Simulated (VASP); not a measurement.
# GaN (Cmm2) in VASP: further runs

Runs on GaN. Level: r2SCAN. Tasks: single point.

Everything below comes from runs of VASP 6.6.1. Logs are shortened: lines on timing, memory, paths and dates and some standing lists are left out, and cuts for length are marked.

## (1) The cell of the first run

The structure is orthorhombic, space group Cmm2 (No. 35). Conventional cell: a = 6.374 Å, b = 6.374 Å, c = 4.507 Å, α = 90.00°, β = 90.00°, γ = 90.00°. Ga (site symmetry mm2) has 4 N at 1.80 to 2.14 Å within 2.4 Å. Ga (site symmetry mm2) has 4 N at 1.95 Å within 2.6 Å. Within 2.6 Å of Ga (site symmetry 2) lie 4 N at 1.95 Å. N (site symmetry m) has 4 Ga at 1.95 to 2.14 Å within 2.6 Å. Within 2.4 Å of N (site symmetry m) lie 4 Ga at 1.80 to 1.95 Å.

## (2) Single point, r2SCAN (atom 1 (Ga) moved +0.300 Å along Cartesian [0 0 1])

File POSCAR:

```
GaN
1.0
    4.5070012150      0.0000000000      0.0000000000
    0.0000000000     -4.5070012150      0.0000000000
    0.0000000000      0.0000000000     -4.5070012150
Ga N
4 4
Direct
    0.0000000000      0.5000000000      0.4334368939
    0.5000000000      0.0000000000      0.5000000000
    0.5000000000      0.5000000000      0.0000000000
    0.0000000000      0.0000000000      0.0000000000
    0.7500000000      0.7500000000      0.7500000000
    0.2500000000      0.2500000000      0.7500000000
    0.2500000000      0.7500000000      0.2500000000
    0.7500000000      0.2500000000      0.2500000000
```

File INCAR.step1:

```
ALGO = Normal
EDIFF = 1E-4
ENCUT = 520
GGA = PE
ISMEAR = 0
LASPH = True
LCHARG = False
LREAL = False
LWAVE = True
NBANDS = 46
NELM = 60
PREC = Accurate
SIGMA = 0.05
```

File INCAR.step2:

```
ALGO = Normal
EDIFF = 1E-6
ENCUT = 520
ISIF = 2
ISMEAR = 0
ISTART = 1
LASPH = True
LCHARG = True
LELF = True
LMIXTAU = True
LREAL = False
LVHAR = True
LWAVE = False
METAGGA = R2SCAN
NBANDS = 46
NELM = 60
PREC = Accurate
SIGMA = 0.05
```

File KPOINTS:

```
k-points
0
Gamma
  6 6 6
```

Potentials or basis: VASP PAW PBE potentials, release 64 (Ga_d, N).

Command:

```console
cat potpaw_PBE.64/Ga_d/POTCAR potpaw_PBE.64/N/POTCAR > POTCAR
cp INCAR.step1 INCAR
mpirun -np 1 vasp_std > vasp.out
cp INCAR.step2 INCAR
mpirun -np 1 vasp_std > vasp.out
```

OUTCAR:

```text
EDIFF = 1E-6
   ENCUT = 520
   ISIF = 2
   ISMEAR = 0
   ISTART = 1
   LASPH = True
   LREAL = False
   METAGGA = R2SCAN
   NELM = 60
   PREC = Accurate

 ion  position               nearest neighbor table
   1  0.000  0.500  0.433-   7 1.80   8 1.80   5 2.14   6 2.14
   2  0.500  0.000  0.500-   5 1.95   6 1.95   7 1.95   8 1.95
   3  0.500  0.500  0.000-   5 1.95   6 1.95   7 1.95   8 1.95
   4  0.000  0.000  0.000-   5 1.95   6 1.95   7 1.95   8 1.95
   5  0.750  0.750  0.750-   2 1.95   3 1.95   4 1.95   1 2.14
   6  0.250  0.250  0.750-   2 1.95   3 1.95   4 1.95   1 2.14
   7  0.250  0.750  0.250-   1 1.80   2 1.95   3 1.95   4 1.95
   8  0.750  0.250  0.250-   1 1.80   2 1.95   3 1.95   4 1.95

  LATTYP: Found a simple cubic cell.
 ALAT       =     4.5070012150

  Lattice vectors:

 A1 = (   4.5070012150,   0.0000000000,   0.0000000000)
 A2 = (   0.0000000000,  -4.5070012150,   0.0000000000)
 A3 = (   0.0000000000,   0.0000000000,  -4.5070012150)

Analysis of symmetry for initial positions (statically):
=====================================================================
 Subroutine PRICEL returns:
 Original cell was already a primitive cell.

 Routine SETGRP: Setting up the symmetry group for a
 simple cubic supercell.

 Subroutine GETGRP returns: Found  4 space group operations
 (whereof  2 operations were pure point group operations)
 out of a pool of 48 trial point group operations.

The static configuration has the point symmetry C_2 .
 The point group associated with its full space group is C_2v.

Analysis of symmetry for dynamics (positions and initial velocities):
=====================================================================
 Subroutine PRICEL returns:
 Original cell was already a primitive cell.

 Routine SETGRP: Setting up the symmetry group for a
 simple cubic supercell.

 Subroutine GETGRP returns: Found  4 space group operations
 (whereof  2 operations were pure point group operations)
 out of a pool of 48 trial point group operations.

The dynamic configuration has the point symmetry C_2 .
 The point group associated with its full space group is C_2v.

 Subroutine INISYM returns: Found  4 space group operations
 (whereof  2 operations are pure point group operations),
 and found     1 'primitive' translations

----------------------------------------------------------------------------------------

                                     Primitive cell

  volume of cell :      91.5510

  direct lattice vectors                    reciprocal lattice vectors
     4.507001215  0.000000000  0.000000000     0.221877020  0.000000000  0.000000000
     0.000000000 -4.507001215  0.000000000     0.000000000 -0.221877020  0.000000000
     0.000000000  0.000000000 -4.507001215     0.000000000  0.000000000 -0.221877020

  length of vectors
     4.507001215  4.507001215  4.507001215     0.221877020  0.221877020  0.221877020

  position of ions in fractional coordinates (direct lattice)
     0.000000000  0.500000000  0.433436894
     0.500000000  0.000000000  0.500000000
     0.500000000  0.500000000  0.000000000
     0.000000000  0.000000000  0.000000000
     0.750000000  0.750000000  0.750000000
     0.250000000  0.250000000  0.750000000
     0.250000000  0.750000000  0.250000000
     0.750000000  0.250000000  0.250000000

  ion indices of the primitive-cell ions
   primitive index   ion index
                 1           1
                 2           2
                 3           3
                 4           4
                 5           5
                 6           6
                 7           7
                 8           8

----------------------------------------------------------------------------------------

 KPOINTS: k-points

Automatic generation of k-mesh.
 Grid dimensions read from file:
 generate k-points for:    6    6    6

 Generating k-lattice:

  Cartesian coordinates                     Fractional coordinates (reciprocal lattice)
     0.036979503  0.000000000  0.000000000     0.166666667  0.000000000  0.000000000
     0.000000000 -0.036979503  0.000000000     0.000000000  0.166666667  0.000000000
     0.000000000  0.000000000 -0.036979503     0.000000000  0.000000000  0.166666667

  Length of vectors
     0.036979503  0.036979503  0.036979503

  Shift w.r.t. Gamma in fractional coordinates (k-lattice)
     0.000000000  0.000000000  0.000000000

 Subroutine IBZKPT returns following result:
 ===========================================

 Found     52 irreducible k-points:

 Following reciprocal coordinates:
            Coordinates               Weight
  0.000000  0.000000  0.000000      1.000000
  0.166667  0.000000  0.000000      4.000000
  0.000000  0.000000  0.166667      2.000000
  0.333333  0.000000  0.000000      4.000000
  0.000000  0.000000  0.333333      2.000000
  0.500000  0.000000  0.000000      2.000000
[... 16 lines left out ...]
  0.333333  0.000000  0.500000      4.000000
  0.500000  0.500000  0.000000      1.000000
 [... further k-points ...]
   k-points           NKPTS =     52   k-points in BZ     NKDIM =     52   number of bands    NBANDS=     46
   number of dos      NEDOS =    301   number of ions     NIONS =      8
   total plane-waves  NPLWV =  46656
   dimension x,y,z NGX =    36 NGY =   36 NGZ =   36
   dimension x,y,z NGXF=    72 NGYF=   72 NGZF=   72
   ions per type =               4   4
   NGX,Y,Z   is equivalent  to a cutoff of  13.28, 13.28, 13.28 a.u.
   NGXF,Y,Z  is equivalent  to a cutoff of  26.56, 26.56, 26.56 a.u.
 SYSTEM =  unknown system
   PREC   = accura    normal or accurate (medium, high low for compatibility)
   ISTART =      1    job   : 0-new  1-cont  2-samecut
   ICHARG =      0    charge: 1-file 2-atom 10-const
   ISPIN  =      1    spin polarized calculation?
   LNONCOLLINEAR =      F non collinear calculations
   LSORBIT =      F    spin-orbit coupling
   LASPH  =      T    aspherical Exc in radial PAW
   ENCUT  =  520.0 eV  38.22 Ry    6.18 a.u.   8.38  8.38  8.38*2*pi/ulx,y,z
   NELM   =     60;   NELMIN=  2; NELMDL=  0     # of ELM steps
   EDIFF  = 0.1E-05   stopping-criterion for ELM
   LREAL  =      F    real-space projection
   EDIFFG = 0.1E-04   stopping-criterion for IOM
   NSW    =      0    number of steps for IOM
   IBRION =     -1    ionic relax: 0-MD 1-quasi-New 2-CG
   NFREE  =      0    steps in history (QN), initial steepest desc. (CG)
   ISIF   =      2    stress and relaxation
   ISYM   =      2    0-nonsym 1-usesym 2-fastsym
   POTIM  = 0.5000    time-step for ionic-motion
   TEBEG  =    0.0;   TEEND  =   0.0 temperature during run
   PSTRESS=    0.0 pullay stress
   NELECT =      72.0000    total number of electrons
   NUPDOWN=      -1.0000    fix difference up-down
   EMIN   =  10.00;   EMAX   =-10.00  energy-range for DOS
   EFERMI =   0.00;   METHOD = LEGACY
   ISMEAR =     0;   SIGMA  =   0.05  broadening in eV -4-tet -1-fermi 0-gaus
   EFERMI_NEDOS =   21; number of points for ismear=-14 and -15
   IALGO  =     38    algorithm
   IMIX   =      4    mixing-type and parameters
     AMIX     =   0.40;   BMIX     =  1.00
     AMIX_MAG =   1.60;   BMIX_MAG =  1.00
  volume/ion in A,a.u.               =      11.44        77.23
  Fermi-wavevector in a.u.,A,eV,Ry     =   1.511117  2.855596 31.068543  2.283473
  Thomas-Fermi vector in A             =   2.621216
   LORBIT       =      0    0 simple, 1 ext, 2 COOP (PROOUT), +10 PAW based schemes
   METAGGA = R2SCAN    functional components
   LHFCALC =     F    Hartree Fock is set to
   AEXX    =    0.0000 exact exchange contribution
   IVDW    =     0    specifies the selected vdW correction
   LEPSILON=     F    determine dielectric tensor
   LRPA    =     F    only Hartree local field effects (RPA)
 non-spin polarized calculation
 Gauss-broadening in eV      SIGMA  =   0.05
  energy-cutoff  :      520.00
  volume of cell :       91.55
 maximum number of plane-waves:      2517
 NGX is ok and might be reduce to    36
   NGX = 17   NGY = 17   NGZ = 17

 number of electron      72.0000036 magnetization

 Free energy of the ion-electron system (eV)
  ---------------------------------------------------
  ext. energy  EPLUGINS =         0.00000000
  ---------------------------------------------------
  free energy    TOTEN  =       -86.78509589 eV

  energy without entropy =      -86.78509589  energy(sigma->0) =      -86.78509589

 E-fermi :   5.4338     XC(G=0): -12.6289

 val. band max:        5.2228805794   @ k =   0.0000   0.0000   0.0000
 cond. band min:       7.0006524097   @ k =   0.0000   0.0000   0.0000
 fundamental gap:      1.7777718302
 Fermi energy:         5.4338432292

 k-point     1 :       0.0000    0.0000    0.0000
  band No.  band energies     occupation
      1     -12.0468      2.00000
      2     -11.0676      2.00000
      3     -10.4491      2.00000
      4     -10.1732      2.00000
      5      -8.9365      2.00000
      6      -8.9114      2.00000
[... 38 lines left out ...]
     45      16.1674      0.00000
     46      16.2019      0.00000

 k-point     2 :       0.1667    0.0000    0.0000
  band No.  band energies     occupation
      1     -11.9584      2.00000
      2     -11.1035      2.00000
      3     -10.4308      2.00000
      4     -10.1850      2.00000
      5      -8.9278      2.00000
      6      -8.9034      2.00000
[... 38 lines left out ...]
     45      16.3048      0.00000
     46      16.4216      0.00000

 k-point     3 :       0.0000    0.0000    0.1667
  band No.  band energies     occupation
      1     -11.9764      2.00000
      2     -11.0686      2.00000
      3     -10.4582      2.00000
      4     -10.1723      2.00000
      5      -8.9211      2.00000
      6      -8.8941      2.00000
[... 1018 lines left out ...]
     45      14.9450      0.00000
     46      15.1947      0.00000

 k-point    24 :       0.5000    0.5000    0.0000
  band No.  band energies     occupation
      1     -11.4272      2.00000
      2     -11.3049      2.00000
      3     -10.3087      2.00000
      4     -10.2995      2.00000
      5      -8.8576      2.00000
      6      -8.8546      2.00000
[... 38 lines left out ...]
     45      14.8486      0.00000
     46      15.2539      0.00000

 [... further k-points ...]

------------------------ aborting loop because EDIFF is reached ----------------------------------------

  FORCE on cell =-STRESS in cart. coord.  units (eV):
  Direction    XX          YY          ZZ          XY          YZ          ZX
  --------------------------------------------------------------------------------------
  -------------------------------------------------------------------------------------
  Total        2.3231272      2.3231272     -0.3596530     -2.7654982      0.0000000      0.0000000
  in kB       40.6556154     40.6556154     -6.2940652    -48.3972789      0.0000000      0.0000000
  external PRESSURE =      25.0057219 kB  Pullay stress =       0.0000000 kB

 VOLUME and BASIS-vectors are now :
 -----------------------------------------------------------------------------
  energy-cutoff  :      520.00
  volume of cell :       91.55
      direct lattice vectors                 reciprocal lattice vectors
     4.507001215  0.000000000  0.000000000     0.221877020  0.000000000  0.000000000
     0.000000000 -4.507001215  0.000000000     0.000000000 -0.221877020  0.000000000
     0.000000000  0.000000000 -4.507001215     0.000000000  0.000000000 -0.221877020

 POSITION                                       TOTAL-FORCE (eV/Angst)
 -----------------------------------------------------------------------------------
      0.00000     -2.25350     -1.95350         0.000000      0.000000     -5.161068
      2.25350      0.00000     -2.25350         0.000000      0.000000     -0.988192
      2.25350     -2.25350      0.00000         0.000000      0.000000      1.346737
      0.00000      0.00000      0.00000         0.000000      0.000000      1.346737
      3.38025     -3.38025     -3.38025         0.328528      0.328528      0.613009
      1.12675     -1.12675     -3.38025        -0.328528     -0.328528      0.613009
      1.12675     -3.38025     -1.12675         1.186294     -1.186294      1.114885
      3.38025     -1.12675     -1.12675        -1.186294      1.186294      1.114885
 -----------------------------------------------------------------------------------
    total drift:                                0.000000     -0.000000     -0.001795

  FREE ENERGIE OF THE ION-ELECTRON SYSTEM (eV)
  ---------------------------------------------------
  free  energy   TOTEN  =       -86.7850958879 eV

  energy  without entropy=      -86.7850958879  energy(sigma->0) =      -86.78509589
```

It took 16 min on 1 thread of Intel Xeon 8259CL, shared host; peak memory 0.32 GiB.

Results:

| Quantity | Value |
| --- | --- |
| Free energy | -86.7851 eV |
| Pressure | 2.5 GPa |
| Largest force | 5.161 eV/Å |
| Band gap on the k mesh | 1.78 eV |

Forces in eV/Å, atoms in the order of the input:
```
Ga   0.000  0.000 -5.161
Ga   0.000  0.000 -0.988
Ga   0.000  0.000  1.347
Ga   0.000  0.000  1.347
N    0.329  0.329  0.613
N   -0.329 -0.329  0.613
N    1.186 -1.186  1.115
N   -1.186  1.186  1.115
```

Stress tensor (GPa, compression positive):
```
 4.07 -4.84  0.00
-4.84  4.07  0.00
 0.00  0.00 -0.63
```

Caveat: the cell differs from its parent crystal (atom 1 (Ga) moved +0.300 Å along Cartesian [0 0 1]); the PAW data sets were made with another functional, which shifts forces and pressure a little.

(Part 1 of 2 ends here.)
